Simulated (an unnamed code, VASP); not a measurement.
One calculation of TePt, two programs

```
Te Pt
1.0
     1.99287    1.15059    6.67178
    -1.99287    1.15059    6.67178
     0.00000   -2.30117    6.67178
Te Pt
2 2
Direct
  0.59720 0.59720 0.59720
  0.40280 0.40280 0.40280
  0.86950 0.86950 0.86950
  0.13050 0.13050 0.13050
```

Change from the starting cell: volume scaled by 1.020, atoms relaxed by PAW.

Alike in both runs: functional PBEsol; k mesh 10 × 10 × 10; occupations fermi-dirac, width 0.08 eV; no spin polarisation.

The unnamed code relaxed the structure, and its values are those at the end. VASP's run is a single point on that final structure, the one shown.

|  | VASP | unnamed code |
| --- | --- | --- |
| version | VASP 6.6.1 | unnamed code |
| potentials or method | VASP PAW PBE potentials, release 64 (Te, Pt) | PAW with the unnamed code's default frozen-core files, scalar-relativistic |
| plane-wave cutoff (eV) | 520 | 420 |
| valence electrons in the cell | 32 | 68 |

|  | VASP | unnamed code | unnamed code less VASP |
| --- | --- | --- | --- |
| pressure (GPa) | -1.5 | -1.4 | +0.15 |
| rms of the force components (eV/Å) | 0.003 | 0.000 | -0.0034 |

VASP's potentials were made for PBE, not for PBEsol. With one functional, cell and mesh, what is left measures potentials, basis and numerics. VASP's potentials hold 32 valence electrons a cell and the unnamed code's 68, so a difference there can come from the potentials and not from the codes. The unnamed code's warnings: stress scf threshold loose.

Neither program's run includes spin-orbit coupling.

Run times:

|  | unnamed code | VASP |
| --- | --- | --- |
| wall time | 102 s | not given |
| run on | 1 thread | 1 core |
| processor | Arm Neoverse V2 | Intel Xeon Platinum 8488C (Sapphire Rapids) |
| launch command | `dft run input.yaml --threads 1 --pin off --max-ram 3072MiB --backend cpu --events-out ev --progress --plain --runs-dir out` | `mpirun -np 1 vasp_std > vasp.out` |

Each run was timed once on a host shared with other jobs, which can slow it. The unnamed code's time covers its whole relaxation, of 6 steps. The unnamed code was a development build.
